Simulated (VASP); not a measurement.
# SiC in VASP: a series of runs

The runs below take SiC through single point, with PBE+D3(BJ).

Everything below comes from runs of VASP 6.6.1. Logs are shortened: lines on timing, memory, paths and dates and some standing lists are left out, and cuts for length are marked.

## 1. The cell of the first run

The cell holds a slab with vacuum, 2 atoms: a = 2.976 Å, b = 2.976 Å, c = 28.000 Å, α = 90.00°, β = 90.00°, γ = 120.00°.

## 2. Single point, PBE+D3(BJ)

INCAR

```
  PREC = Accurate
  ENCUT = 520
  EDIFF = 1E-6
  ISMEAR = 0
  SIGMA = 0.02
  LREAL = False
  LASPH = True
  NELM = 120
  ALGO = Normal
  ISIF = 2
  LWAVE = False
  LCHARG = False
  LDIPOL = True
  IDIPOL = 3
  DIPOL = 0.5 0.5 0.500
  GGA = PE
  IVDW = 12
  NBANDS = 11
  GGA_COMPAT = False
  NELMDL = -8
```

KPOINTS

```
Automatic mesh
0
Gamma
  9 9 1
```

POSCAR

```
SiC
1.0
    2.9760000000      0.0000000000      0.0000000000
   -1.4880000000      2.5772916017      0.0000000000
    0.0000000000      0.0000000000     28.0000000000
C Si
1 1
Direct
    0.3333333333      0.6666666667      0.5025535714
    0.6666666667      0.3333333333      0.4974464286
```

Potentials or basis: VASP PAW PBE potentials, release 64 (C, Si).

The run is started by

```sh
$ cat potpaw_PBE.64/C/POTCAR potpaw_PBE.64/Si/POTCAR > POTCAR
$ mpirun -np 1 vasp_std > vasp.out
```

OUTCAR:

```text
PREC = Accurate
   ENCUT = 520
   EDIFF = 1E-6
   ISMEAR = 0
   LREAL = False
   LASPH = True
   NELM = 120
   ISIF = 2
   GGA = PE
   IVDW = 12
   NELMDL = -8
 IVDW          = 12

 ion  position               nearest neighbor table
   1  0.333  0.667  0.503-   2 1.72   2 1.72   2 1.72
   2  0.667  0.333  0.497-   1 1.72   1 1.72   1 1.72

  LATTYP: Found a hexagonal cell.
 ALAT       =     2.9760000000
 C/A-ratio  =     9.4086021505

  Lattice vectors:

 A1 = (   2.9760000000,   0.0000000000,   0.0000000000)
 A2 = (  -1.4880000000,   2.5772916017,   0.0000000000)
 A3 = (   0.0000000000,   0.0000000000,  28.0000000000)

Analysis of symmetry for initial positions (statically):
=====================================================================
 Subroutine PRICEL returns:
 Original cell was already a primitive cell.

 Routine SETGRP: Setting up the symmetry group for a
 hexagonal supercell.

 Subroutine GETGRP returns: Found  6 space group operations
 (whereof  6 operations were pure point group operations)
 out of a pool of 24 trial point group operations.

The static configuration has the point symmetry C_3v.

Analysis of symmetry for dynamics (positions and initial velocities):
=====================================================================
 Subroutine PRICEL returns:
 Original cell was already a primitive cell.

 Routine SETGRP: Setting up the symmetry group for a
 hexagonal supercell.

 Subroutine GETGRP returns: Found  6 space group operations
 (whereof  6 operations were pure point group operations)
 out of a pool of 24 trial point group operations.

The dynamic configuration has the point symmetry C_3v.

 Subroutine INISYM returns: Found  6 space group operations
 (whereof  6 operations are pure point group operations),
 and found     1 'primitive' translations

----------------------------------------------------------------------------------------

                                     Primitive cell

  volume of cell :     214.7606

  direct lattice vectors                    reciprocal lattice vectors
     2.976000000  0.000000000  0.000000000     0.336021505  0.194002107  0.000000000
    -1.488000000  2.577291602  0.000000000     0.000000000  0.388004213  0.000000000
     0.000000000  0.000000000 28.000000000     0.000000000  0.000000000  0.035714286

  length of vectors
     2.976000000  2.976000000 28.000000000     0.388004213  0.388004213  0.035714286

  position of ions in fractional coordinates (direct lattice)
     0.333333333  0.666666667  0.502553571
     0.666666667  0.333333333  0.497446429

  ion indices of the primitive-cell ions
   primitive index   ion index
                 1           1
                 2           2

----------------------------------------------------------------------------------------

 KPOINTS: Automatic mesh

Automatic generation of k-mesh.
 Grid dimensions read from file:
 generate k-points for:    9    9    1

 Generating k-lattice:

  Cartesian coordinates                     Fractional coordinates (reciprocal lattice)
     0.037335723  0.021555790  0.000000000     0.111111111  0.000000000  0.000000000
     0.000000000  0.043111579  0.000000000     0.000000000  0.111111111  0.000000000
     0.000000000  0.000000000  0.035714286     0.000000000  0.000000000  1.000000000

  Length of vectors
     0.043111579  0.043111579  0.035714286

  Shift w.r.t. Gamma in fractional coordinates (k-lattice)
     0.000000000  0.000000000  0.000000000

 Subroutine IBZKPT returns following result:
 ===========================================

 Found     12 irreducible k-points:

 Following reciprocal coordinates:
            Coordinates               Weight
  0.000000  0.000000  0.000000      1.000000
  0.111111  0.000000  0.000000      6.000000
  0.222222 -0.000000  0.000000      6.000000
  0.333333 -0.000000  0.000000      6.000000
  0.444444 -0.000000  0.000000      6.000000
  0.111111  0.111111  0.000000      6.000000
  0.222222  0.111111  0.000000     12.000000
  0.333333  0.111111  0.000000     12.000000
  0.444444  0.111111  0.000000      6.000000
  0.222222  0.222222  0.000000      6.000000
  0.333333  0.222222  0.000000     12.000000
  0.333333  0.333333  0.000000      2.000000
   k-points           NKPTS =     12   k-points in BZ     NKDIM =     12   number of bands    NBANDS=     11
   number of dos      NEDOS =    301   number of ions     NIONS =      2
   total plane-waves  NPLWV = 120960
   dimension x,y,z NGX =    24 NGY =   24 NGZ =  210
   dimension x,y,z NGXF=    48 NGYF=   48 NGZF=  420
   ions per type =               1   1
   NGX,Y,Z   is equivalent  to a cutoff of  13.41, 13.41, 12.47 a.u.
   NGXF,Y,Z  is equivalent  to a cutoff of  26.81, 26.81, 24.94 a.u.
 SYSTEM =  unknown system
   PREC   = accura    normal or accurate (medium, high low for compatibility)
   ISTART =      0    job   : 0-new  1-cont  2-samecut
   ICHARG =      2    charge: 1-file 2-atom 10-const
   ISPIN  =      1    spin polarized calculation?
   LNONCOLLINEAR =      F non collinear calculations
   LSORBIT =      F    spin-orbit coupling
   LASPH  =      T    aspherical Exc in radial PAW
   ENCUT  =  520.0 eV  38.22 Ry    6.18 a.u.   5.53  5.53 52.06*2*pi/ulx,y,z
   NELM   =    120;   NELMIN=  2; NELMDL= -8     # of ELM steps
   EDIFF  = 0.1E-05   stopping-criterion for ELM
   LREAL  =      F    real-space projection
   EDIFFG = 0.1E-04   stopping-criterion for IOM
   NSW    =      0    number of steps for IOM
   IBRION =     -1    ionic relax: 0-MD 1-quasi-New 2-CG
   NFREE  =      0    steps in history (QN), initial steepest desc. (CG)
   ISIF   =      2    stress and relaxation
   ISYM   =      2    0-nonsym 1-usesym 2-fastsym
   POTIM  = 0.5000    time-step for ionic-motion
   TEBEG  =    0.0;   TEEND  =   0.0 temperature during run
   PSTRESS=    0.0 pullay stress
   NELECT =       8.0000    total number of electrons
   NUPDOWN=      -1.0000    fix difference up-down
   EMIN   =  10.00;   EMAX   =-10.00  energy-range for DOS
   EFERMI =   0.00;   METHOD = LEGACY
   ISMEAR =     0;   SIGMA  =   0.02  broadening in eV -4-tet -1-fermi 0-gaus
   EFERMI_NEDOS =   21; number of points for ismear=-14 and -15
   IALGO  =     38    algorithm
   IMIX   =      4    mixing-type and parameters
     AMIX     =   0.40;   BMIX     =  1.00
     AMIX_MAG =   1.60;   BMIX_MAG =  1.00
  volume/ion in A,a.u.               =     107.38       724.64
  Fermi-wavevector in a.u.,A,eV,Ry     =   0.546747  1.033203  4.067225  0.298933
  Thomas-Fermi vector in A             =   1.576693
   LORBIT       =      0    0 simple, 1 ext, 2 COOP (PROOUT), +10 PAW based schemes
   GGA     = PE    functional components
   LHFCALC =     F    Hartree Fock is set to
   AEXX    =    0.0000 exact exchange contribution
   IVDW    =    12    specifies the selected vdW correction
   LEPSILON=     F    determine dielectric tensor
   LRPA    =     F    only Hartree local field effects (RPA)
 non-spin polarized calculation
 Gauss-broadening in eV      SIGMA  =   0.02
  energy-cutoff  :      520.00
  volume of cell :      214.76
 maximum number of plane-waves:      5877
 NGX is ok and might be reduce to    24
   NGX = 11   NGY = 11   NGZ =105

 number of electron       8.0000000 magnetization

 dipolmoment           0.000000      0.000000      0.034518 electrons x Angstroem

 Free energy of the ion-electron system (eV)
  ---------------------------------------------------
  ext. energy  EPLUGINS =         0.00000000
  ---------------------------------------------------
  free energy    TOTEN  =       -13.80257420 eV

  energy without entropy =      -13.80257420  energy(sigma->0) =      -13.80257420

 E-fermi :  -3.6194     XC(G=0):  -1.6048

 val. band max:       -3.7557457340   @ k =   0.3333   0.3333   0.0000
 cond. band min:      -1.0651695169   @ k =   0.4444   0.1111   0.0000
 fundamental gap:      2.6905762170
 Fermi energy:        -3.6193666893

 k-point     1 :       0.0000    0.0000    0.0000
  band No.  band energies     occupation
      1     -17.8934      2.00000
      2      -7.8781      2.00000
      3      -4.8357      2.00000
      4      -4.8357      2.00000
      5      -0.8223      0.00000
      6       0.8571      0.00000
      7       1.1486      0.00000
      8       1.6424      0.00000
      9       1.8237      0.00000
     10       2.5723      0.00000
     11       2.7572      0.00000

 k-point     2 :       0.1111    0.0000    0.0000
  band No.  band energies     occupation
      1     -17.6719      2.00000
      2      -7.6468      2.00000
      3      -5.6866      2.00000
      4      -5.0799      2.00000
      5      -0.5336      0.00000
      6       1.1367      0.00000
      7       1.4214      0.00000
      8       1.9051      0.00000
      9       2.1036      0.00000
     10       2.8279      0.00000
     11       3.0252      0.00000

 k-point     3 :       0.2222   -0.0000    0.0000
  band No.  band energies     occupation
      1     -17.0209      2.00000
      2      -7.5829      2.00000
      3      -6.9657      2.00000
      4      -5.6131      2.00000
      5       0.1430      0.00000
      6       1.9159      0.00000
      7       2.1906      0.00000
      8       2.5197      0.00000
      9       2.7783      0.00000
     10       3.0740      0.00000
     11       3.4104      0.00000

 k-point     4 :       0.3333   -0.0000    0.0000
  band No.  band energies     occupation
      1     -15.9979      2.00000
      2      -9.7056      2.00000
      3      -6.1177      2.00000
      4      -5.9010      2.00000
      5       0.4427      0.00000
      6       1.3759      0.00000
      7       2.6808      0.00000
      8       3.4200      0.00000
      9       3.6966      0.00000
     10       4.2782      0.00000
     11       4.3855      0.00000

 k-point     5 :       0.4444   -0.0000    0.0000
  band No.  band energies     occupation
      1     -14.8624      2.00000
      2     -11.4538      2.00000
      3      -6.4066      2.00000
      4      -4.7480      2.00000
      5      -0.8373      0.00000
      6       0.8360      0.00000
      7       4.0522      0.00000
      8       5.2337      0.00000
      9       5.5438      0.00000
     10       6.0921      0.00000
     11       6.1827      0.00000

 k-point     6 :       0.1111    0.1111    0.0000
  band No.  band energies     occupation
      1     -17.2354      2.00000
      2      -7.1915      2.00000
      3      -6.8873      2.00000
      4      -5.6696      2.00000
      5      -0.0298      0.00000
      6       1.6856      0.00000
      7       1.9538      0.00000
      8       2.3896      0.00000
      9       2.6536      0.00000
     10       3.2358      0.00000
     11       3.4920      0.00000

 k-point     7 :       0.2222    0.1111    0.0000
  band No.  band energies     occupation
      1     -16.3938      2.00000
      2      -8.6851      2.00000
      3      -6.4932      2.00000
      4      -6.3106      2.00000
      5       0.6621      0.00000
      6       2.2471      0.00000
      7       2.7301      0.00000
      8       3.0452      0.00000
      9       3.2565      0.00000
     10       3.7804      0.00000
     11       3.8572      0.00000

 k-point     8 :       0.3333    0.1111    0.0000
  band No.  band energies     occupation
      1     -15.2661      2.00000
      2     -10.5790      2.00000
      3      -7.0536      2.00000
      4      -5.1426      2.00000
      5      -0.0940      0.00000
      6       1.7937      0.00000
      7       3.4935      0.00000
      8       4.4806      0.00000
      9       4.7472      0.00000
     10       5.2930      0.00000
     11       5.4672      0.00000

 k-point     9 :       0.4444    0.1111    0.0000
  band No.  band energies     occupation
      1     -14.4947      2.00000
      2     -11.6350      2.00000
      3      -7.2459      2.00000
      4      -4.3707      2.00000
      5      -1.0652      0.00000
      6       1.7015      0.00000
      7       4.8656      0.00000
      8       5.2755      0.00000
      9       6.1587      0.00000
     10       6.6678      0.00000
     11       6.8261      0.00000

 k-point    10 :       0.2222    0.2222    0.0000
  band No.  band energies     occupation
      1     -15.4255      2.00000
      2      -9.8316      2.00000
      3      -7.8768      2.00000
      4      -5.2993      2.00000
      5       0.3800      0.00000
      6       2.6463      0.00000
      7       3.6389      0.00000
      8       4.2530      0.00000
      9       4.5102      0.00000
     10       4.9303      0.00000
     11       5.1590      0.00000

 k-point    11 :       0.3333    0.2222    0.0000
  band No.  band energies     occupation
      1     -14.4047      2.00000
      2     -10.9887      2.00000
      3      -8.6772      2.00000
      4      -4.2391      2.00000
      5      -0.7037      0.00000
      6       3.2230      0.00000
      7       3.9836      0.00000
      8       5.1360      0.00000
      9       6.0523      0.00000
     10       6.4258      0.00000
     11       6.8782      0.00000

 k-point    12 :       0.3333    0.3333    0.0000
  band No.  band energies     occupation
      1     -13.9640      2.00000
      2     -10.9012      2.00000
      3      -9.6651      2.00000
      4      -3.7557      2.00000
      5      -0.9618      0.00000
      6       3.0163      0.00000
      7       4.3588      0.00000
      8       5.9206      0.00000
      9       6.9001      0.00000
     10       8.0681      0.00000
     11       8.1481      0.00000

------------------------ aborting loop because EDIFF is reached ----------------------------------------

 vacuum level on the upper side and lower side of the slab       (xc-potential included)         0.389        -0.410

 Edisp (eV)   -0.26276

 E8    (eV) :    -0.1040

  FORCE on cell =-STRESS in cart. coord.  units (eV):
  Direction    XX          YY          ZZ          XY          YZ          ZX
  --------------------------------------------------------------------------------------
  -------------------------------------------------------------------------------------
  Total       4.86589     4.86589    -0.10091     0.00000     0.00000     0.00000
  in kB      36.30097    36.30097    -0.75279     0.00000     0.00000     0.00000
  external pressure =       23.95 kB  Pullay stress =        0.00 kB

 VOLUME and BASIS-vectors are now :
 -----------------------------------------------------------------------------
  energy-cutoff  :      520.00
  volume of cell :      214.76
      direct lattice vectors                 reciprocal lattice vectors
     2.976000000  0.000000000  0.000000000     0.336021505  0.194002107  0.000000000
    -1.488000000  2.577291602  0.000000000     0.000000000  0.388004213  0.000000000
     0.000000000  0.000000000 28.000000000     0.000000000  0.000000000  0.035714286

 POSITION                                       TOTAL-FORCE (eV/Angst)
 -----------------------------------------------------------------------------------
     -0.00000      1.71819     14.07150        -0.000000     -0.000000     -0.660628
      1.48800      0.85910     13.92850         0.000000      0.000000      0.660628
 -----------------------------------------------------------------------------------
    total drift:                                0.000000     -0.000000      0.000071

  FREE ENERGIE OF THE ION-ELECTRON SYSTEM (eV)
  ---------------------------------------------------
  free  energy   TOTEN  =       -14.0653317213 eV

  energy  without entropy=      -14.0653317213  energy(sigma->0) =      -14.06533172

 vacuum level on the upper side and lower side of the slab         1.632         0.817
```

Wall time 42 s (1 thread of Intel Xeon Platinum 8559C (Emerald Rapids), shared host); peak memory 0.34 GiB.

What came out:

| Quantity | Value |
| --- | --- |
| Free energy | -14.0653 eV |
| Largest force | 0.661 eV/Å |
| Band gap on the k mesh | 2.69 eV (least direct gap 2.79 eV) |
| Dispersion energy per atom | -0.131 eV |

Forces on the atoms (eV/Å):
```
C    0.000  0.000 -0.661
Si   0.000  0.000  0.661
```

## 3. Single point, PBE+D3(BJ)

INCAR

```
SYSTEM = SiC
ALGO = Normal
DIPOL = 0.5 0.5 0.500
EDIFF = 1E-6
ENCUT = 520
GGA = PE
GGA_COMPAT = .FALSE.
IDIPOL = 3
ISIF = 2
ISMEAR = 0
IVDW = 12
LASPH = .TRUE.
LCHARG = .FALSE.
LDIPOL = .TRUE.
LREAL = .FALSE.
LWAVE = .FALSE.
NBANDS = 11
NELM = 120
NELMDL = -8
PREC = Accurate
SIGMA = 0.02
```

KPOINTS

```
k-points
0
G
  9 9 1
  0 0 0
```

POSCAR

```
SiC
1.0
    2.9760000000      0.0000000000      0.0000000000
   -1.4880000000      2.5772916017      0.0000000000
    0.0000000000      0.0000000000     28.0000000000
C Si
1 1
Direct
    0.3333333333      0.6666666667      0.5076607143
    0.6666666667      0.3333333333      0.4923392857
```

Potentials or basis: VASP PAW PBE potentials, release 64 (C, Si).

The run is started by

```sh
$ cat potpaw_PBE.64/C/POTCAR potpaw_PBE.64/Si/POTCAR > POTCAR
$ mpirun -np 1 vasp_std > vasp.out
```

OUTCAR:

```text
SYSTEM = SiC
   EDIFF = 1E-6
   ENCUT = 520
   GGA = PE
   ISIF = 2
   ISMEAR = 0
   IVDW = 12
   LASPH = .TRUE.
   LREAL = .FALSE.
   NELM = 120
   NELMDL = -8
   PREC = Accurate
 IVDW          = 12

 ion  position               nearest neighbor table
   1  0.333  0.667  0.508-   2 1.77   2 1.77   2 1.77
   2  0.667  0.333  0.492-   1 1.77   1 1.77   1 1.77

  LATTYP: Found a hexagonal cell.
 ALAT       =     2.9760000000
 C/A-ratio  =     9.4086021505

  Lattice vectors:

 A1 = (   2.9760000000,   0.0000000000,   0.0000000000)
[... 345 lines left out ...]

 Edisp (eV)   -0.26161

 E8    (eV) :    -0.1035

  FORCE on cell =-STRESS in cart. coord.  units (eV):
  Direction    XX          YY          ZZ          XY          YZ          ZX
  --------------------------------------------------------------------------------------
  -------------------------------------------------------------------------------------
  Total       3.53936     3.53936    -0.90526     0.00000     0.00000    -0.00000
  in kB      26.40467    26.40467    -6.75352     0.00000     0.00000    -0.00000
  external pressure =       15.35 kB  Pullay stress =        0.00 kB

 VOLUME and BASIS-vectors are now :
 -----------------------------------------------------------------------------
  energy-cutoff  :      520.00
  volume of cell :      214.76
      direct lattice vectors                 reciprocal lattice vectors
     2.976000000  0.000000000  0.000000000     0.336021505  0.194002107  0.000000000
    -1.488000000  2.577291602  0.000000000     0.000000000  0.388004213  0.000000000
     0.000000000  0.000000000 28.000000000     0.000000000  0.000000000  0.035714286

 POSITION                                       TOTAL-FORCE (eV/Angst)
 -----------------------------------------------------------------------------------
     -0.00000      1.71819     14.21450         0.000000     -0.000000     -2.100622
      1.48800      0.85910     13.78550        -0.000000      0.000000      2.100622
 -----------------------------------------------------------------------------------
    total drift:                                0.000000     -0.000000      0.000134

  FREE ENERGIE OF THE ION-ELECTRON SYSTEM (eV)
  ---------------------------------------------------
  free  energy   TOTEN  =       -13.6794958721 eV

  energy  without entropy=      -13.6794958721  energy(sigma->0) =      -13.67949587

 vacuum level on the upper side and lower side of the slab         2.199         0.289
```

stdout:

```text
POSCAR found type information on POSCAR C Si
 POSCAR found :  2 types and       2 ions
 scaLAPACK will be used
 LDA part: xc-table for (Slater+PW92), standard interpolation
 POSCAR, INCAR and KPOINTS ok, starting setup
 FFT: planning ... GRIDC
 FFT: planning ... GRID_SOFT
 FFT: planning ... GRID
 WAVECAR not read
 entering main loop
```

Run time: 43 s. Hardware: 1 thread of Intel Xeon Platinum 8559C (Emerald Rapids), shared host; peak memory 0.34 GiB.

What came out:

```yaml
Free_energy: -13.6795 eV
Largest_force: 2.101 eV/Å
Band_gap_on_the_k_mesh: 1.86 eV (least direct gap 1.97 eV)
Dispersion_energy_per_atom: -0.131 eV
```

Forces in eV/Å, atoms in the order of the input:
```
C    0.000  0.000 -2.101
Si   0.000  0.000  2.101
```

(Continued in part 2 of 2.)
